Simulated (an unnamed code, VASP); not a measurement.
## One calculation of CdTe, two programs

POSCAR

```
CdTe
1.0
    0.0000000000      3.3455542185      3.1872243277
    3.3455542185      0.0000000000      3.1872243277
    3.3455542185      3.3455542185      0.0000000000
Cd Te
1 1
Direct
    0.0000000000      0.0000000000      0.0000000000
    0.2500000000      0.2500000000      0.2500000000
```

The input INCAR.step1:

```
ALGO = Normal
EDIFF = 1E-4
ENCUT = 520
GGA = PE
GGA_COMPAT = False
ISMEAR = -1
LASPH = True
LCHARG = False
LNONCOLLINEAR = True
LREAL = False
LSORBIT = True
LWAVE = True
MAGMOM = 0 0 0 0 0 0
NBANDS = 30
NELM = 150
PREC = Accurate
SIGMA = 0.02
```

Contents of INCAR.step2:

```
ALGO = Normal
EDIFF = 1E-7
ENCUT = 520
GGA_COMPAT = False
ISIF = 2
ISMEAR = -1
ISTART = 1
LASPH = True
LCHARG = True
LMIXTAU = True
LNONCOLLINEAR = True
LORBIT = 11
LORBMOM = True
LREAL = False
LSORBIT = True
LVHAR = True
LWAVE = False
MAGMOM = 0 0 0 0 0 0
METAGGA = R2SCAN
NBANDS = 30
NELM = 150
PREC = Accurate
SIGMA = 0.02
```

Contents of KPOINTS:

```
k-points
0
Gamma
  6 6 6
```

Input for the unnamed code:

```yaml
crystal:
  lattice:
    - [0.0, 3.3455542185, 3.1872243277]
    - [3.3455542185, 0.0, 3.1872243277]
    - [3.3455542185, 3.3455542185, 0.0]
  atoms:
    - { symbol: Cd, position: [0.0, 0.0, 0.0] }
    - { symbol: Te, position: [0.25, 0.25, 0.25] }
kpoints:
  mp_grid: { grid: [6, 6, 6] }
  band_path:
    path:
      - [0.0, 0.0, 0.0]
      - [-0.5, -0.5, 0.0]
      - [-0.375, -0.375, 0.25]
      - [-0.375, 0.0, 0.375]
      - [0.0, 0.0, 0.5]
      - [-0.5, -0.25, 0.25]
    npoints: 1
hamiltonian:
  xc: r2scan
scf:
  occupations: { method: fermi_dirac, width: 0.02 }
  n_extra_bands: 8
magnetization:
  noncollinear: true
  spin_orbit: true
output:
  forces: true
  stress: true
  eigenvalues: true
  write_density: true
  write_potential: true
  elf: true
  volumetric_format: npy
```

Change from the starting cell: epitaxial_xy strain +2.0%.

Alike in both runs: task single point; functional r2SCAN; k mesh 6 × 6 × 6; occupations fermi-dirac, width 0.02 eV; non-collinear spin, spin-orbit coupling.

```csv
,VASP,unnamed code
version,VASP 6.6.1,unnamed code
potentials or method,"VASP PAW PBE potentials, release 64 (Cd, Te)","plane waves, PAW"
plane-wave cutoff (eV),520,500
valence electrons in the cell,18,36
```

The unnamed code gave:

```
pressure (GPa)                                                : -0.5
traceless stress, the component that is largest in VASP (GPa) : 0.50
```

Question: Which values does VASP return?

Answer: Pressure (GPa): -0.4; traceless stress, the component that is largest in VASP (GPa): 0.50.

VASP's potentials were made for PBE, not for r2SCAN. With one functional, cell and mesh, what is left measures potentials, basis and numerics. VASP's potentials hold 18 valence electrons a cell and the unnamed code's 36, so a difference there can come from the potentials and not from the codes.

Cost of the runs:

- unnamed code: 7.6 s of wall time on 1 NVIDIA H100 GPU, with 2 threads of an AMD EPYC 7R13 (Zen 3).

Each time is that of a single run on a shared host, so it is rough. A run may also have computed things that aren't shown. The unnamed code was a development build. These times show the scale of the cost.
